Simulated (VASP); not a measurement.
# TePb: single point with r2SCAN

The system is TePb.

```
CELL_PARAMETERS angstrom
0.00000 3.26791 3.26791
3.26791 0.00000 3.26791
3.26791 3.26791 0.00000
ATOMIC_POSITIONS crystal
Te 0.50000 0.50000 0.50000
Pb 0.00000 0.00000 0.00000
```

- Program: VASP 6.6.1
- Task: single point
- Functional: r2SCAN
- Potentials or basis: VASP PAW PBE potentials, release 64 (Te, Pb_d)
- Cutoff: 550 eV
- k mesh: 6 × 6 × 6
- Occupations: gaussian, width 0.01 eV
- Spin: no spin polarisation
- Dipole correction: no
- Further INCAR settings: ALGO = Normal; EDIFF = 1e-06; NBANDS = 17

- Pressure: 0.0 GPa
- Band gap on the k mesh: 1.09 eV

Levels at points of the mesh, in eV from the valence-band top:
| k point | band 8 | band 9 | band 10 | band 11 | band 12 | band 13 |
| --- | --- | --- | --- | --- | --- | --- |
| (0.00, 0.00, 0.00) | -1.35 | -1.35 | -1.35 | 4.32 | 4.32 | 4.32 |
| (0.50, 0.00, 0.00) | -0.90 | -0.90 | 0.00 | 1.09 | 1.51 | 1.51 |
| (0.50, 0.50, 0.00) | -4.41 | -2.76 | -2.76 | 3.74 | 5.71 | 5.71 |

It took 87 s on 1 thread of Intel Xeon 8481C, with other jobs on the host, peak memory 0.22 GiB.

Caveat: the PAW data sets were made with another functional, which shifts forces and pressure a little; spin-orbit coupling is left out, which moves the levels of the heavy elements. A k mesh can miss the band edges.
